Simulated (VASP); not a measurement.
# B6As (P6/mmm) in VASP: single point with PBE

Aim: the single point of B6As with PBE.

Program: VASP 6.6.1. These are calculated values, not measurements. Logs are shortened: lines on timing, memory, paths and dates and some standing lists are left out, and cuts for length are marked.

## Step 1: The cell of the first run

Symmetry: P6/mmm, No. 191, hexagonal system. The conventional cell has a = 5.458 Å, b = 5.458 Å, c = 3.718 Å, α = 90.00°, β = 90.00°, γ = 120.00°. B (site symmetry m2m) has 3 B at 1.62 to 1.92 Å and 1 As at 1.92 Å within 2.2 Å. Within 2.5 Å of As (site symmetry 6/mmm) lie 6 B at 1.92 Å.

## Step 2: Single point, PBE

File POSCAR:

```
B6As
1.0
    5.4577668847      0.0000000000      0.0000000000
   -2.7288834423      4.7265647701      0.0000000000
    0.0000000000      0.0000000000      3.7177788935
B As
6 1
Direct
    0.3516535247      0.0000000000      0.0000000000
    0.0000000000      0.3516535247      0.0000000000
    0.6483464753      0.6483464753      0.0000000000
    0.6483464753      0.0000000000      0.0000000000
    0.0000000000      0.6483464753      0.0000000000
    0.3516535247      0.3516535247      0.0000000000
    0.0000000000      0.0000000000      0.0000000000
```

File INCAR.step1:

```
SYSTEM = B6As
ALGO = Normal
EDIFF = 1E-6
ENCUT = 420
GGA = PE
GGA_COMPAT = .False.
ISIF = 2
ISMEAR = 0
LASPH = .True.
LCHARG = .True.
LORBIT = 11
LREAL = .False.
LWAVE = .False.
NBANDS = 26
NEDOS = 2001
NELM = 120
PREC = Accurate
SIGMA = 0.1
```

File KPOINTS.step1:

```
k-points
0
Gamma
  9 9 10
  0 0 0
```

File INCAR.step2:

```
SYSTEM = B6As
ALGO = Normal
EDIFF = 1E-6
ENCUT = 420
GGA = PE
GGA_COMPAT = .False.
ICHARG = 11
ISIF = 2
ISMEAR = -5
LASPH = .True.
LCHARG = .False.
LORBIT = 10
LREAL = .False.
LWAVE = .False.
NBANDS = 26
NEDOS = 1001
NELM = 120
PREC = Accurate
SIGMA = 0.1
```

File KPOINTS.step2:

```
k-points
0
Gamma
  14 14 15
  0 0 0
```

Potentials or basis: VASP PAW PBE potentials, release 64 (B, As_d).

Launch:

```
> cat potpaw_PBE.64/B/POTCAR potpaw_PBE.64/As_d/POTCAR > POTCAR
> cp INCAR.step1 INCAR
> cp KPOINTS.step1 KPOINTS
> mpirun -np 1 vasp_std > vasp.out
> cp INCAR.step2 INCAR
> cp KPOINTS.step2 KPOINTS
> mpirun -np 1 vasp_std > vasp.out
```

OUTCAR:

```text
SYSTEM = B6As
   EDIFF = 1E-6
   ENCUT = 420
   GGA = PE
   ICHARG = 11
   ISIF = 2
   ISMEAR = -5
   LASPH = .True.
   LORBIT = 10
   LREAL = .False.
   NELM = 120
   PREC = Accurate

 ion  position               nearest neighbor table
   1  0.352  0.000  0.000-   4 1.62   6 1.92   7 1.92   5 1.92
   2  0.000  0.352  0.000-   5 1.62   7 1.92   6 1.92   4 1.92
   3  0.648  0.648  0.000-   6 1.62   4 1.92   5 1.92   7 1.92
   4  0.648  0.000  0.000-   1 1.62   3 1.92   7 1.92   2 1.92
   5  0.000  0.648  0.000-   2 1.62   7 1.92   3 1.92   1 1.92
   6  0.352  0.352  0.000-   3 1.62   1 1.92   2 1.92   7 1.92
   7  0.000  0.000  0.000-   2 1.92   5 1.92   4 1.92   1 1.92   3 1.92   6 1.92

  LATTYP: Found a hexagonal cell.
 ALAT       =     5.4577668847
 C/A-ratio  =     0.6811904891

  Lattice vectors:

 A1 = (   5.4577668847,   0.0000000000,   0.0000000000)
 A2 = (  -2.7288834423,   4.7265647701,   0.0000000000)
 A3 = (   0.0000000000,   0.0000000000,   3.7177788935)

Analysis of symmetry for initial positions (statically):
=====================================================================
 Subroutine PRICEL returns:
 Original cell was already a primitive cell.

 Routine SETGRP: Setting up the symmetry group for a
 hexagonal supercell.

 Subroutine GETGRP returns: Found 24 space group operations
 (whereof 24 operations were pure point group operations)
 out of a pool of 24 trial point group operations.

The static configuration has the point symmetry D_6h.

Analysis of symmetry for dynamics (positions and initial velocities):
=====================================================================
 Subroutine PRICEL returns:
 Original cell was already a primitive cell.

 Routine SETGRP: Setting up the symmetry group for a
 hexagonal supercell.

 Subroutine GETGRP returns: Found 24 space group operations
 (whereof 24 operations were pure point group operations)
 out of a pool of 24 trial point group operations.

The dynamic configuration has the point symmetry D_6h.

 Subroutine INISYM returns: Found 24 space group operations
 (whereof 24 operations are pure point group operations),
 and found     1 'primitive' translations

----------------------------------------------------------------------------------------

                                     Primitive cell

  volume of cell :      95.9056

  direct lattice vectors                    reciprocal lattice vectors
     5.457766885  0.000000000  0.000000000     0.183225121  0.105785073  0.000000000
    -2.728883442  4.726564770  0.000000000     0.000000000  0.211570146  0.000000000
     0.000000000  0.000000000  3.717778893     0.000000000  0.000000000  0.268977803

  length of vectors
     5.457766885  5.457766885  3.717778893     0.211570146  0.211570146  0.268977803

  position of ions in fractional coordinates (direct lattice)
     0.351653525  0.000000000  0.000000000
     0.000000000  0.351653525  0.000000000
     0.648346475  0.648346475  0.000000000
     0.648346475  0.000000000  0.000000000
     0.000000000  0.648346475  0.000000000
     0.351653525  0.351653525  0.000000000
     0.000000000  0.000000000  0.000000000

  ion indices of the primitive-cell ions
   primitive index   ion index
                 1           1
                 2           2
                 3           3
                 4           4
                 5           5
                 6           6
                 7           7

----------------------------------------------------------------------------------------

 KPOINTS: k-points

Automatic generation of k-mesh.
 Grid dimensions read from file:
 generate k-points for:   14   14   15

 Generating k-lattice:

  Cartesian coordinates                     Fractional coordinates (reciprocal lattice)
     0.013087509  0.007556077  0.000000000     0.071428571  0.000000000  0.000000000
     0.000000000  0.015112153  0.000000000     0.000000000  0.071428571  0.000000000
     0.000000000  0.000000000  0.017931854     0.000000000  0.000000000  0.066666667

  Length of vectors
     0.015112153  0.015112153  0.017931854

  Shift w.r.t. Gamma in fractional coordinates (k-lattice)
     0.000000000  0.000000000  0.000000000

 TETIRR: Found   2947 inequivalent tetrahedra from    17640

 Subroutine IBZKPT returns following result:
 ===========================================

 Found    192 irreducible k-points:

 Following reciprocal coordinates:
            Coordinates               Weight
  0.000000  0.000000  0.000000      1.000000
  0.071429 -0.000000  0.000000      6.000000
  0.142857  0.000000  0.000000      6.000000
  0.214286 -0.000000  0.000000      6.000000
  0.285714  0.000000  0.000000      6.000000
  0.357143  0.000000  0.000000      6.000000
[... 16 lines left out ...]
  0.285714  0.285714  0.000000      6.000000
  0.357143  0.285714  0.000000      6.000000
 [... further k-points ...]
   k-points           NKPTS =    192   k-points in BZ     NKDIM =    192   number of bands    NBANDS=     26
   number of dos      NEDOS =   1001   number of ions     NIONS =      7
   total plane-waves  NPLWV =  36288
   dimension x,y,z NGX =    36 NGY =   36 NGZ =   28
   dimension x,y,z NGXF=    72 NGYF=   72 NGZF=   56
   ions per type =               6   1
   NGX,Y,Z   is equivalent  to a cutoff of  10.97, 10.97, 12.52 a.u.
   NGXF,Y,Z  is equivalent  to a cutoff of  21.93, 21.93, 25.04 a.u.
 SYSTEM =  B6As
   PREC   = accura    normal or accurate (medium, high low for compatibility)
   ISTART =      0    job   : 0-new  1-cont  2-samecut
   ICHARG =     11    charge: 1-file 2-atom 10-const
   ISPIN  =      1    spin polarized calculation?
   LNONCOLLINEAR =      F non collinear calculations
   LSORBIT =      F    spin-orbit coupling
   LASPH  =      T    aspherical Exc in radial PAW
   ENCUT  =  420.0 eV  30.87 Ry    5.56 a.u.   9.12  9.12  6.21*2*pi/ulx,y,z
   NELM   =    120;   NELMIN=  2; NELMDL=  0     # of ELM steps
   EDIFF  = 0.1E-05   stopping-criterion for ELM
   LREAL  =      F    real-space projection
   EDIFFG = 0.1E-04   stopping-criterion for IOM
   NSW    =      0    number of steps for IOM
   IBRION =     -1    ionic relax: 0-MD 1-quasi-New 2-CG
   NFREE  =      0    steps in history (QN), initial steepest desc. (CG)
   ISIF   =      2    stress and relaxation
   ISYM   =      2    0-nonsym 1-usesym 2-fastsym
   POTIM  = 0.5000    time-step for ionic-motion
   TEBEG  =    0.0;   TEEND  =   0.0 temperature during run
   PSTRESS=    0.0 pullay stress
   NELECT =      33.0000    total number of electrons
   NUPDOWN=      -1.0000    fix difference up-down
   EMIN   =  10.00;   EMAX   =-10.00  energy-range for DOS
   EFERMI =   0.00;   METHOD = LEGACY
   ISMEAR =    -5;   SIGMA  =   0.10  broadening in eV -4-tet -1-fermi 0-gaus
   EFERMI_NEDOS =   21; number of points for ismear=-14 and -15
   IALGO  =     38    algorithm
   IMIX   =      4    mixing-type and parameters
     AMIX     =   0.40;   BMIX     =  1.00
     AMIX_MAG =   1.60;   BMIX_MAG =  1.00
  volume/ion in A,a.u.               =      13.70        92.46
  Fermi-wavevector in a.u.,A,eV,Ry     =   1.147180  2.167855 17.905554  1.316021
  Thomas-Fermi vector in A             =   2.283861
   LORBIT       =     10    0 simple, 1 ext, 2 COOP (PROOUT), +10 PAW based schemes
   GGA     = PE    functional components
   LHFCALC =     F    Hartree Fock is set to
   AEXX    =    0.0000 exact exchange contribution
   IVDW    =     0    specifies the selected vdW correction
   LEPSILON=     F    determine dielectric tensor
   LRPA    =     F    only Hartree local field effects (RPA)
 non-spin polarized calculation
 Fermi weights with tetrahedron method with Bloechl corrections
  energy-cutoff  :      420.00
  volume of cell :       95.91
 maximum number of plane-waves:      1892

 number of electron      33.0000034 magnetization

 Free energy of the ion-electron system (eV)
  ---------------------------------------------------
  ext. energy  EPLUGINS =         0.00000000
  ---------------------------------------------------
  free energy    TOTEN  =       -36.03423439 eV

  energy without entropy =      -36.03423439  energy(sigma->0) =      -36.03423439

 E-fermi :   2.0245     XC(G=0):  -9.2396

 val. band max:        2.0449118603   @ k =   0.2143   0.1429   0.0000
 cond. band min:       2.0287393338   @ k =   0.3571   0.1429   0.1333
 fundamental gap:     -0.0161725264
 Fermi energy:         2.0245327575

 k-point     1 :       0.0000    0.0000    0.0000
  band No.  band energies     occupation
      1     -35.2867      2.00000
      2     -35.2106      2.00000
      3     -35.2106      2.00000
      4     -35.2067      2.00000
      5     -35.2067      2.00000
      6     -13.9378      2.00000
[... 18 lines left out ...]
     25       8.6239      0.00000
     26      10.3409      0.00000

 k-point     2 :       0.0714   -0.0000    0.0000
  band No.  band energies     occupation
      1     -35.2867      2.00000
      2     -35.2106      2.00000
      3     -35.2106      2.00000
      4     -35.2068      2.00000
      5     -35.2067      2.00000
      6     -13.9320      2.00000
[... 18 lines left out ...]
     25       8.6621      0.00000
[... 608 lines left out ...]
     25       8.7477      0.00000
     26       9.1169      0.00000

 k-point    24 :       0.3571    0.2857    0.0000
  band No.  band energies     occupation
      1     -35.2867      2.00000
      2     -35.2107      2.00000
      3     -35.2107      2.00000
      4     -35.2068      2.00000
      5     -35.2068      2.00000
      6     -13.7969      2.00000
[... 18 lines left out ...]
     25       8.7952      0.00000
     26       9.0084      0.00000

 [... further k-points ...]

------------------------ aborting loop because EDIFF is reached ----------------------------------------

  FORCE on cell =-STRESS in cart. coord.  units (eV):
  Direction    XX          YY          ZZ          XY          YZ          ZX
  --------------------------------------------------------------------------------------
  -------------------------------------------------------------------------------------
  Total       -0.1959726     -0.1959726      0.0147097     -0.0000000      0.0000000     -0.0000000
  in kB       -3.2738727     -3.2738727      0.2457367     -0.0000000      0.0000000     -0.0000000
  external PRESSURE =      -2.1006696 kB  Pullay stress =       0.0000000 kB

 VOLUME and BASIS-vectors are now :
 -----------------------------------------------------------------------------
  energy-cutoff  :      420.00
  volume of cell :       95.91
      direct lattice vectors                 reciprocal lattice vectors
     5.457766885  0.000000000  0.000000000     0.183225121  0.105785073  0.000000000
    -2.728883442  4.726564770  0.000000000     0.000000000  0.211570146  0.000000000
     0.000000000  0.000000000  3.717778893     0.000000000  0.000000000  0.268977803

 POSITION                                       TOTAL-FORCE (eV/Angst)
 -----------------------------------------------------------------------------------
      1.91924      0.00000      0.00000        -0.008099     -0.000000      0.000000
     -0.95962      1.66211      0.00000         0.004049     -0.007014      0.000000
      1.76926      3.06445      0.00000         0.004049      0.007014     -0.000000
      3.53852      0.00000      0.00000         0.008099     -0.000000     -0.000000
     -1.76926      3.06445      0.00000        -0.004049      0.007014      0.000000
      0.95962      1.66211      0.00000        -0.004049     -0.007014     -0.000000
      0.00000      0.00000      0.00000         0.000000     -0.000000      0.000000
 -----------------------------------------------------------------------------------
    total drift:                               -0.000000     -0.000000     -0.000000

  FREE ENERGIE OF THE ION-ELECTRON SYSTEM (eV)
  ---------------------------------------------------
  free  energy   TOTEN  =       -36.0342343887 eV

  energy  without entropy=      -36.0342343887  energy(sigma->0) =      -36.03423439

 total charge

# of ion       s       p       d       tot
------------------------------------------
    1        0.702   1.166   0.000   1.868
    2        0.702   1.166   0.000   1.868
    3        0.702   1.166   0.000   1.868
    4        0.702   1.166   0.000   1.868
    5        0.702   1.166   0.000   1.868
    6        0.702   1.166   0.000   1.868
    7        1.354   2.447  10.581  14.383
--------------------------------------------------
tot          5.567   9.443  10.581  25.591
```

Wall time 6.9 min (1 thread of AMD EPYC 7R43 (Zen 3), shared host); peak memory 0.34 GiB.

What came out:

```
Valence electrons inside the program's atomic spheres : B 1.87; As 14.38
```

Caveat: this functional lacks dispersion, which binds layers or chains, so the pressure and a relaxed spacing across them are unreliable; an odd number of electrons without spin polarisation forces a metal; a magnetic or distorted state may lie lower.
